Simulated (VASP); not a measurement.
# MoS2 (P6_3/mmc) in VASP: notebook

Runs on MoS2. Level: PBEsol. Tasks: single point.

All numbers are computed with VASP 6.6.1; they aren't measurements. Logs are shortened: lines on timing, memory, paths and dates and some standing lists are left out, and cuts for length are marked.

## 1. The cell of the first run

It takes space group P6_3/mmc (No. 194, hexagonal). Conventional cell: a = 3.079 Å, b = 3.079 Å, c = 13.199 Å, α = 90.00°, β = 90.00°, γ = 120.00°. Within 3.2 Å of Mo (site symmetry -6m2) lie 6 S at 2.42 Å and 6 Mo at 3.08 Å. Within 3.3 Å of S (site symmetry 3m) lie 3 Mo at 2.42 Å and 7 S at 3.08 to 3.27 Å.

## 2. Single point, PBEsol

Input file INCAR:

```
PREC     = Accurate       # precision mode
ENCUT    = 520            # plane-wave cutoff, eV
EDIFF    = 1E-7           # SCF threshold, eV
ISMEAR   = 1              # smearing method
SIGMA    = 0.171          # smearing width, eV
LREAL    = False          # projectors in reciprocal space
LASPH    = True           # aspherical terms in the spheres
NELM     = 100            # most SCF steps
ALGO     = Normal         # electronic algorithm
ISIF     = 2              # what is computed and relaxed
LWAVE    = False          # write WAVECAR
LCHARG   = True           # write CHGCAR
GGA      = PS             # functional
LELF     = True           # ELF
LVHAR    = True         
NBANDS   = 35             # bands
```

Input file KPOINTS:

```
regular mesh
0
Gamma
  12 12 2
```

Input file POSCAR:

```
MoS2
1.0
    3.0788000000      0.0000000000      0.0000000000
   -1.5394000000      2.6663190132      0.0000000000
    0.0000000000      0.0000000000     13.1988000000
Mo S
2 4
Direct
    0.3333333333      0.6666666667      0.2500000000
    0.6666666667      0.3333333333      0.7500000000
    0.3333333333      0.6666666667      0.6259932117
    0.6666666667      0.3333333333      0.1259932117
    0.3333333333      0.6666666667      0.8740067883
    0.6666666667      0.3333333333      0.3740067883
```

Potentials or basis: VASP PAW PBE potentials, release 64 (Mo_sv, S).

On the command line:

```
cat potpaw_PBE.64/Mo_sv/POTCAR potpaw_PBE.64/S/POTCAR > POTCAR
mpirun -np 1 vasp_std > vasp.out
```

OUTCAR:

```text
PREC = Accurate
   ENCUT = 520
   EDIFF = 1E-7
   ISMEAR = 1
   LREAL = False
   LASPH = True
   NELM = 100
   ISIF = 2
   GGA = PS

 ion  position               nearest neighbor table
   1  0.333  0.667  0.250-   4 2.42   6 2.42   4 2.42   6 2.42   4 2.42   6 2.42
   2  0.667  0.333  0.750-   3 2.42   5 2.42   3 2.42   5 2.42   3 2.42   5 2.42
   3  0.333  0.667  0.626-   2 2.42   2 2.42   2 2.42
   4  0.667  0.333  0.126-   1 2.42   1 2.42   1 2.42
   5  0.333  0.667  0.874-   2 2.42   2 2.42   2 2.42
   6  0.667  0.333  0.374-   1 2.42   1 2.42   1 2.42

  LATTYP: Found a hexagonal cell.
 ALAT       =     3.0788000000
 C/A-ratio  =     4.2869949331

  Lattice vectors:

 A1 = (   3.0788000000,   0.0000000000,   0.0000000000)
 A2 = (  -1.5394000000,   2.6663190132,   0.0000000000)
 A3 = (   0.0000000000,   0.0000000000,  13.1988000000)

Analysis of symmetry for initial positions (statically):
=====================================================================
 Subroutine PRICEL returns:
 Original cell was already a primitive cell.

 Routine SETGRP: Setting up the symmetry group for a
 hexagonal supercell.

 Subroutine GETGRP returns: Found 24 space group operations
 (whereof 12 operations were pure point group operations)
 out of a pool of 24 trial point group operations.

The static configuration has the point symmetry D_3d.
 The point group associated with its full space group is D_6h.

Analysis of symmetry for dynamics (positions and initial velocities):
=====================================================================
 Subroutine PRICEL returns:
 Original cell was already a primitive cell.

 Routine SETGRP: Setting up the symmetry group for a
 hexagonal supercell.

 Subroutine GETGRP returns: Found 24 space group operations
 (whereof 12 operations were pure point group operations)
 out of a pool of 24 trial point group operations.

The dynamic configuration has the point symmetry D_3d.
 The point group associated with its full space group is D_6h.

 Subroutine INISYM returns: Found 24 space group operations
 (whereof 12 operations are pure point group operations),
 and found     1 'primitive' translations

----------------------------------------------------------------------------------------

                                     Primitive cell

  volume of cell :     108.3498

  direct lattice vectors                    reciprocal lattice vectors
     3.078800000  0.000000000  0.000000000     0.324801871  0.187524448  0.000000000
    -1.539400000  2.666319013  0.000000000     0.000000000  0.375048895  0.000000000
     0.000000000  0.000000000 13.198800000     0.000000000  0.000000000  0.075764463

  length of vectors
     3.078800000  3.078800000 13.198800000     0.375048895  0.375048895  0.075764463

  position of ions in fractional coordinates (direct lattice)
     0.333333333  0.666666667  0.250000000
     0.666666667  0.333333333  0.750000000
     0.333333333  0.666666667  0.625993212
     0.666666667  0.333333333  0.125993212
     0.333333333  0.666666667  0.874006788
     0.666666667  0.333333333  0.374006788

  ion indices of the primitive-cell ions
   primitive index   ion index
                 1           1
                 2           2
                 3           3
                 4           4
                 5           5
                 6           6

----------------------------------------------------------------------------------------

 KPOINTS: regular mesh

Automatic generation of k-mesh.
 Grid dimensions read from file:
 generate k-points for:   12   12    2

 Generating k-lattice:

  Cartesian coordinates                     Fractional coordinates (reciprocal lattice)
     0.027066823  0.015627037  0.000000000     0.083333333  0.000000000  0.000000000
     0.000000000  0.031254075  0.000000000     0.000000000  0.083333333  0.000000000
     0.000000000  0.000000000  0.037882232     0.000000000  0.000000000  0.500000000

  Length of vectors
     0.031254075  0.031254075  0.037882232

  Shift w.r.t. Gamma in fractional coordinates (k-lattice)
     0.000000000  0.000000000  0.000000000

 Subroutine IBZKPT returns following result:
 ===========================================

 Found     38 irreducible k-points:

 Following reciprocal coordinates:
            Coordinates               Weight
  0.000000  0.000000  0.000000      1.000000
  0.083333 -0.000000  0.000000      6.000000
  0.166667  0.000000  0.000000      6.000000
  0.250000  0.000000  0.000000      6.000000
  0.333333  0.000000  0.000000      6.000000
  0.416667  0.000000  0.000000      6.000000
[... 16 lines left out ...]
  0.250000  0.000000  0.500000      6.000000
  0.333333  0.000000  0.500000      6.000000
 [... further k-points ...]
   k-points           NKPTS =     38   k-points in BZ     NKDIM =     38   number of bands    NBANDS=     35
   number of dos      NEDOS =    301   number of ions     NIONS =      6
   total plane-waves  NPLWV =  56448
   dimension x,y,z NGX =    24 NGY =   24 NGZ =   98
   dimension x,y,z NGXF=    48 NGYF=   48 NGZF=  196
   ions per type =               2   4
   NGX,Y,Z   is equivalent  to a cutoff of  12.96, 12.96, 12.34 a.u.
   NGXF,Y,Z  is equivalent  to a cutoff of  25.92, 25.92, 24.69 a.u.
 SYSTEM =  unknown system
   PREC   = accura    normal or accurate (medium, high low for compatibility)
   ISTART =      0    job   : 0-new  1-cont  2-samecut
   ICHARG =      2    charge: 1-file 2-atom 10-const
   ISPIN  =      1    spin polarized calculation?
   LNONCOLLINEAR =      F non collinear calculations
   LSORBIT =      F    spin-orbit coupling
   LASPH  =      T    aspherical Exc in radial PAW
   ENCUT  =  520.0 eV  38.22 Ry    6.18 a.u.   5.72  5.72 24.54*2*pi/ulx,y,z
   NELM   =    100;   NELMIN=  2; NELMDL= -5     # of ELM steps
   EDIFF  = 0.1E-06   stopping-criterion for ELM
   LREAL  =      F    real-space projection
   EDIFFG = 0.1E-05   stopping-criterion for IOM
   NSW    =      0    number of steps for IOM
   IBRION =     -1    ionic relax: 0-MD 1-quasi-New 2-CG
   NFREE  =      0    steps in history (QN), initial steepest desc. (CG)
   ISIF   =      2    stress and relaxation
   ISYM   =      2    0-nonsym 1-usesym 2-fastsym
   POTIM  = 0.5000    time-step for ionic-motion
   TEBEG  =    0.0;   TEEND  =   0.0 temperature during run
   PSTRESS=    0.0 pullay stress
   NELECT =      52.0000    total number of electrons
   NUPDOWN=      -1.0000    fix difference up-down
   EMIN   =  10.00;   EMAX   =-10.00  energy-range for DOS
   EFERMI =   0.00;   METHOD = LEGACY
   ISMEAR =     1;   SIGMA  =   0.17  broadening in eV -4-tet -1-fermi 0-gaus
   EFERMI_NEDOS =   21; number of points for ismear=-14 and -15
   IALGO  =     38    algorithm
   IMIX   =      4    mixing-type and parameters
     AMIX     =   0.40;   BMIX     =  1.00
     AMIX_MAG =   1.60;   BMIX_MAG =  1.00
  volume/ion in A,a.u.               =      18.06       121.86
  Fermi-wavevector in a.u.,A,eV,Ry     =   1.281740  2.422137 22.352432  1.642857
  Thomas-Fermi vector in A             =   2.414092
   LORBIT       =      0    0 simple, 1 ext, 2 COOP (PROOUT), +10 PAW based schemes
   GGA     = PS    functional components
   LHFCALC =     F    Hartree Fock is set to
   AEXX    =    0.0000 exact exchange contribution
   IVDW    =     0    specifies the selected vdW correction
   LEPSILON=     F    determine dielectric tensor
   LRPA    =     F    only Hartree local field effects (RPA)
 non-spin polarized calculation
 Methfessel and Paxton  Order N= 1 SIGMA  =   0.17
  energy-cutoff  :      520.00
  volume of cell :      108.35
 maximum number of plane-waves:      2935
 NGX is ok and might be reduce to    24

 number of electron      52.0000004 magnetization

 Free energy of the ion-electron system (eV)
  ---------------------------------------------------
  ext. energy  EPLUGINS =         0.00000000
  ---------------------------------------------------
  free energy    TOTEN  =       -46.70871173 eV

  energy without entropy =      -46.71213754  energy(sigma->0) =      -46.70985366

 E-fermi :   6.7083     XC(G=0): -10.8676

 val. band max:        6.7002977937   @ k =   0.3333   0.3333   0.0000
 cond. band min:       7.9037442214   @ k =   0.1667   0.1667   0.0000
 fundamental gap:      1.2034464277
 Fermi energy:         6.7083201793

 k-point     1 :       0.0000    0.0000    0.0000
  band No.  band energies     occupation
      1     -54.0888      2.00000
      2     -54.0888      2.00000
      3     -28.3220      2.00000
      4     -28.3219      2.00000
      5     -27.9668      2.00000
      6     -27.9668      2.00000
[... 27 lines left out ...]
     34       9.7403     -0.00000
     35      13.1874      0.00000

 k-point     2 :       0.0833   -0.0000    0.0000
  band No.  band energies     occupation
      1     -54.0850      2.00000
      2     -54.0850      2.00000
      3     -28.3152      2.00000
      4     -28.3151      2.00000
      5     -28.0017      2.00000
      6     -28.0017      2.00000
[... 27 lines left out ...]
     34       9.8135     -0.00000
     35      13.6677      0.00000

 k-point     3 :       0.1667    0.0000    0.0000
  band No.  band energies     occupation
      1     -54.0746      2.00000
      2     -54.0746      2.00000
      3     -28.2965      2.00000
      4     -28.2965      2.00000
      5     -28.0964      2.00000
      6     -28.0964      2.00000
[... 27 lines left out ...]
     34      10.2156      0.00000
     35      14.3178      0.00000

 k-point     4 :       0.2500    0.0000    0.0000
  band No.  band energies     occupation
      1     -54.0603      2.00000
      2     -54.0603      2.00000
      3     -28.2710      2.00000
      4     -28.2710      2.00000
      5     -28.2237      2.00000
      6     -28.2237      2.00000
[... 27 lines left out ...]
     34      10.5991      0.00000
     35      14.3659      0.00000

 k-point     5 :       0.3333    0.0000    0.0000
  band No.  band energies     occupation
      1     -54.0460      2.00000
      2     -54.0460      2.00000
      3     -28.3486      2.00000
      4     -28.3486      2.00000
      5     -28.2453      2.00000
      6     -28.2453      2.00000
[... 638 lines left out ...]
 k-point    22 :       0.1667    0.0000    0.5000
  band No.  band energies     occupation
      1     -54.0746      2.00000
      2     -54.0746      2.00000
      3     -28.2965      2.00000
      4     -28.2965      2.00000
      5     -28.0964      2.00000
      6     -28.0964      2.00000
[... 27 lines left out ...]
     34      10.1759      0.00000
     35      14.6041      0.00000

 k-point    23 :       0.2500    0.0000    0.5000
  band No.  band energies     occupation
      1     -54.0603      2.00000
      2     -54.0603      2.00000
      3     -28.2710      2.00000
      4     -28.2710      2.00000
      5     -28.2237      2.00000
      6     -28.2237      2.00000
[... 27 lines left out ...]
     34      10.5309      0.00000
     35      14.4610      0.00000

 k-point    24 :       0.3333    0.0000    0.5000
  band No.  band energies     occupation
      1     -54.0460      2.00000
      2     -54.0460      2.00000
      3     -28.3486      2.00000
      4     -28.3486      2.00000
      5     -28.2453      2.00000
      6     -28.2453      2.00000
[... 27 lines left out ...]
     34      10.7562      0.00000
     35      13.9250      0.00000

 [... further k-points ...]
[... 5 lines left out ...]
  --------------------------------------------------------------------------------------
  -------------------------------------------------------------------------------------
  Total        1.5627772      1.5627772     -6.8223515      0.0000000      0.0000000     -0.0000000
  in kB       23.1089186     23.1089186   -100.8826867      0.0000000      0.0000000     -0.0000000
  external PRESSURE =     -18.2216165 kB  Pullay stress =       0.0000000 kB

 VOLUME and BASIS-vectors are now :
 -----------------------------------------------------------------------------
  energy-cutoff  :      520.00
  volume of cell :      108.35
      direct lattice vectors                 reciprocal lattice vectors
     3.078800000  0.000000000  0.000000000     0.324801871  0.187524448  0.000000000
    -1.539400000  2.666319013  0.000000000     0.000000000  0.375048895  0.000000000
     0.000000000  0.000000000 13.198800000     0.000000000  0.000000000  0.075764463

 POSITION                                       TOTAL-FORCE (eV/Angst)
 -----------------------------------------------------------------------------------
     -0.00000      1.77755      3.29970         0.000000      0.000000     -0.000000
      1.53940      0.88877      9.89910        -0.000000     -0.000000     -0.000000
     -0.00000      1.77755      8.26236        -0.000000      0.000000      0.992615
      1.53940      0.88877      1.66296         0.000000      0.000000      0.992615
     -0.00000      1.77755     11.53584        -0.000000      0.000000     -0.992615
      1.53940      0.88877      4.93644        -0.000000      0.000000     -0.992615
 -----------------------------------------------------------------------------------
    total drift:                                0.000000     -0.000000      0.000000

  FREE ENERGIE OF THE ION-ELECTRON SYSTEM (eV)
  ---------------------------------------------------
  free  energy   TOTEN  =       -46.7087117257 eV

  energy  without entropy=      -46.7121375383  energy(sigma->0) =      -46.70985366
```

Wall time 1.8 min (1 thread of Intel Xeon Platinum 8488C (Sapphire Rapids), shared host); peak memory 0.29 GiB.

What came out:

```yaml
Free_energy: -46.7087 eV
Pressure: -1.8 GPa
Largest_force: 0.993 eV/Å
Band_gap_on_the_k_mesh: 1.20 eV (least direct gap 2.04 eV)
```

Forces on the atoms (eV/Å):
```
Mo   0.000  0.000  0.000
Mo   0.000  0.000  0.000
S    0.000  0.000  0.993
S    0.000  0.000  0.993
S    0.000  0.000 -0.993
S    0.000  0.000 -0.993
```

Stress tensor (GPa, compression positive):
```
  2.31   0.00   0.00
  0.00   2.31   0.00
  0.00   0.00 -10.09
```

Caveat: the stress differs along the axes, from -10 to 2 GPa; the PAW data sets were made with another functional, which shifts forces and pressure a little; this functional lacks dispersion, which binds layers or chains, so the pressure and a relaxed spacing across them are unreliable.

## 3. Single point, PBEsol

Input file INCAR:

```
SYSTEM = MoS2
  PREC = Accurate
  ENCUT = 520
  EDIFF = 1E-7
  ISMEAR = 1
  SIGMA = 0.166
  LREAL = .False.
  LASPH = .True.
  NELM = 60
  ALGO = Normal
  ISIF = 2
  LWAVE = .False.
  LCHARG = .False.
  GGA = PS
  NBANDS = 35
```

Input file KPOINTS:

```
regular mesh
0
Gamma
  12 12 2
  0 0 0
```

Changes to POSCAR since step 2:

```diff
@@ -2,5 +2,5 @@
 1.0
-    3.0788000000      0.0000000000      0.0000000000
-   -1.5394000000      2.6663190132      0.0000000000
-    0.0000000000      0.0000000000     13.1988000000
+    3.1102000000      0.0000000000      0.0000000000
+   -1.5551000000      2.6935122108      0.0000000000
+    0.0000000000      0.0000000000     12.9474000000
 Mo S
```

Potentials or basis: VASP PAW PBE potentials, release 64 (Mo_sv, S).

On the command line:

```
cat potpaw_PBE.64/Mo_sv/POTCAR potpaw_PBE.64/S/POTCAR > POTCAR
mpirun -np 1 vasp_std > vasp.out
```

Wall time 92 s (1 thread of Intel Xeon Platinum 8488C (Sapphire Rapids), shared host); peak memory 0.29 GiB.

Results (log left out):

- Free energy: -46.8371 eV
- Pressure: -1.8 GPa
- Largest force: 0.650 eV/Å
- Band gap on the k mesh: 1.15 eV (least direct gap 1.93 eV)

Forces on the atoms (eV/Å):
```
Mo   0.000  0.000  0.000
Mo   0.000  0.000  0.000
S    0.000  0.000  0.650
S    0.000  0.000  0.650
S    0.000  0.000 -0.650
S    0.000  0.000 -0.650
```

Stress tensor (GPa, compression positive):
```
 0.60  0.00  0.00
 0.00  0.60  0.00
 0.00  0.00 -6.52
```

Levels at points of the mesh, in eV from the valence-band top:
```tsv
k point	band 22	band 23	band 24	band 25	band 26	band 27	band 28	band 29	band 30	band 31
(0.00, 0.00, 0.00)	-1.48	-1.48	-1.34	-1.05	0.00	2.67	2.67	2.69	2.69	2.78
(0.50, 0.00, 0.00)	-2.33	-1.04	-1.00	-0.98	-0.92	2.27	2.30	2.52	2.82	3.25
(0.00, 0.00, 0.50)	-1.50	-1.50	-1.50	-0.29	-0.29	2.67	2.67	2.67	2.67	2.84
(0.50, 0.00, 0.50)	-2.42	-0.99	-0.99	-0.98	-0.98	2.29	2.29	2.68	2.68	3.57
```

Caveat: the stress differs along the axes, from -7 to 1 GPa; the PAW data sets were made with another functional, which shifts forces and pressure a little; this functional lacks dispersion, which binds layers or chains, so the pressure and a relaxed spacing across them are unreliable. As with any semilocal functional, this PBEsol gap is likely too small.

## 4. Single point, PBEsol

Input file INCAR:

```
PREC = Accurate
ENCUT = 520
EDIFF = 1E-7
ISMEAR = 1
SIGMA = 0.131
LREAL = F
LASPH = T
NELM = 60
ALGO = Normal
ISIF = 2
LWAVE = F
LCHARG = F
GGA = PS
NBANDS = 35
```

Input file KPOINTS:

```
Automatic mesh
0
Gamma
  12 12 2
```

Changes to POSCAR since step 3:

```diff
@@ -2,5 +2,5 @@
 1.0
-    3.1102000000      0.0000000000      0.0000000000
-   -1.5551000000      2.6935122108      0.0000000000
-    0.0000000000      0.0000000000     12.9474000000
+    3.1731000000      0.0000000000      0.0000000000
+   -1.5865500000      2.7479852087      0.0000000000
+    0.0000000000      0.0000000000     12.4446000000
 Mo S
```

On the command line:

```
cat potpaw_PBE.64/Mo_sv/POTCAR potpaw_PBE.64/S/POTCAR > POTCAR
mpirun -np 1 vasp_std > vasp.out
```

It took 94 s on 1 thread of Intel Xeon Platinum 8488C (Sapphire Rapids), shared host; peak memory 0.28 GiB.

It converged, with:

| Property | Result |
| --- | --- |
| Free energy | -46.8865 eV |
| Pressure | -1.3 GPa |
| Largest force | 0.093 eV/Å |
| Band gap on the k mesh | 0.92 eV (least direct gap 1.62 eV) |

Forces on the atoms (eV/Å):
```
Mo   0.000  0.000  0.000
Mo   0.000  0.000  0.000
S    0.000  0.000 -0.093
S    0.000  0.000 -0.093
S    0.000  0.000  0.093
S    0.000  0.000  0.093
```

Stress tensor (GPa, compression positive):
```
-2.39  0.00  0.00
 0.00 -2.39  0.00
 0.00  0.00  0.95
```

Levels at points of the mesh, in eV from the valence-band top:
```
           k point  band 24  band 25  band 26  band 27  band 28  band 29
(0.00, 0.00, 0.00)    -1.27    -1.11     0.00     2.08     2.08     2.10
(0.50, 0.00, 0.00)    -1.63    -1.44    -1.32     1.55     1.59     1.98
(0.00, 0.00, 0.50)    -2.27    -0.28    -0.28     2.09     2.09     2.09
(0.50, 0.00, 0.50)    -1.71    -1.37    -1.37     1.56     1.56     2.10
```

Caveat: the PAW data sets were made with another functional, which shifts forces and pressure a little; this functional lacks dispersion, which binds layers or chains, so the pressure and a relaxed spacing across them are unreliable. A k mesh can miss the band edges.

## 5. Summary

```tsv
cell	smearing	gap on the mesh (eV)	pressure (GPa)	largest force (eV/Å)
a = 3.079, b = 3.079, c = 13.199 Å, angles 90.0, 90.0, 120.0°, 6 atoms	methfessel-paxton 0.171 eV	1.20	-1.8	0.99
a = 3.110, b = 3.110, c = 12.947 Å, angles 90.0, 90.0, 120.0°, 6 atoms	methfessel-paxton 0.166 eV	1.15	-1.8	0.65
a = 3.173, b = 3.173, c = 12.445 Å, angles 90.0, 90.0, 120.0°, 6 atoms	methfessel-paxton 0.131 eV	0.92	-1.3	0.09
```

Alike in all rows: task single point; level PBEsol; potentials or basis VASP PAW PBE potentials, release 64 (Mo_sv, S); no spin polarisation; k mesh 12 × 12 × 2; cutoff (eV) 520.

Caveats: the PAW data sets were made with another functional, which shifts forces and pressure a little; this functional lacks dispersion, which binds layers or chains, so the pressure and a relaxed spacing across them are unreliable; the stress differs along the axes, from -10 to 2 GPa (at least some runs); the stress differs along the axes, from -7 to 1 GPa (at least some runs).

Total energies depend on the potentials used, so only differences within one code and one set of settings carry meaning.
